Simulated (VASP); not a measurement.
Set up this calculation in VASP 6.6.1, as the native input.

* Task: relaxation of cell and atoms
* Functional: PBE
* Potentials or basis: VASP PAW PBE potentials, release 64 (Hf_pv, B)
* Cutoff: 600 eV
* k mesh: 6 × 6 × 4
* Occupations: gaussian, width 0.1 eV
* Spin: no spin polarisation
* Dipole correction: no
* Further INCAR settings: ALGO = Fast; EDIFF = 1e-06; IBRION = 2; EDIFFG = -0.04; NSW = 90; ISIF = 3

The structure of Hf3B lies in POSCAR:

```
Hf3B
1.0
    5.7508186264      0.0000000000      0.0000000000
   -2.8754093132      4.9803550230      0.0000000000
    0.0000000000      0.0000000000      4.6159192548
Hf B
6 2
Direct
    0.8330000000      0.6660000000      0.2500000000
    0.1670000000      0.8330000000      0.7500000000
    0.3340000000      0.1670000000      0.2500000000
    0.1670000000      0.3340000000      0.7500000000
    0.8330000000      0.1670000000      0.2500000000
    0.6660000000      0.8330000000      0.7500000000
    0.3333333333      0.6666666667      0.2500000000
    0.6666666667      0.3333333333      0.7500000000
```

These files were run (other wordings do the same):

INCAR

```
PREC     = Accurate       # precision mode
ENCUT    = 600            # plane-wave cutoff, eV
EDIFF    = 1E-6           # SCF threshold, eV
ISMEAR   = 0              # smearing method
SIGMA    = 0.1            # smearing width, eV
LREAL    = F              # projectors in reciprocal space
LASPH    = T              # aspherical terms in the spheres
NELM     = 60             # most SCF steps
ALGO     = Fast           # electronic algorithm
ISIF     = 3              # what is computed and relaxed
LWAVE    = F              # write WAVECAR
LCHARG   = F              # write CHGCAR
GGA      = PE             # functional
IBRION   = 2              # ionic algorithm
NSW      = 90             # ionic steps
EDIFFG   = -0.04          # ionic threshold
```

KPOINTS

```
regular mesh
0
Gamma
  6 6 4
```

Potentials or basis: VASP PAW PBE potentials, release 64 (Hf_pv, B).

Launch:

```bash
$ cat potpaw_PBE.64/Hf_pv/POTCAR potpaw_PBE.64/B/POTCAR > POTCAR
$ mpirun -np 1 vasp_std > vasp.out
```

Results of the run:

```yaml
Relaxed_volume: 17.54 Å³/atom
Relaxed_cell: a = 5.845 Å, b = 5.845 Å, c = 4.743 Å, α = 90.00°, β = 90.00°, γ = 120.00°
Space_group_after_relaxing_to_0.1_Å: P6_3/mmc (No. 194)
Energy_gained_by_relaxing: 78.1 meV/atom
Ionic_steps: 8
Pressure_after_relaxing: 0.1 GPa
Largest_force_after_relaxing: 0.006 eV/Å
Band_gap_on_the_k_mesh: zero (bands 33 and 34 overlap by 0.67 eV)
```

Caveat: spin-orbit coupling is left out, which moves the levels of the heavy elements.

Wall time 12 min on 1 thread of Intel(R) Xeon(R) Platinum 8488C (Sapphire Rapids), on a shared host, peak memory 0.37 GiB.
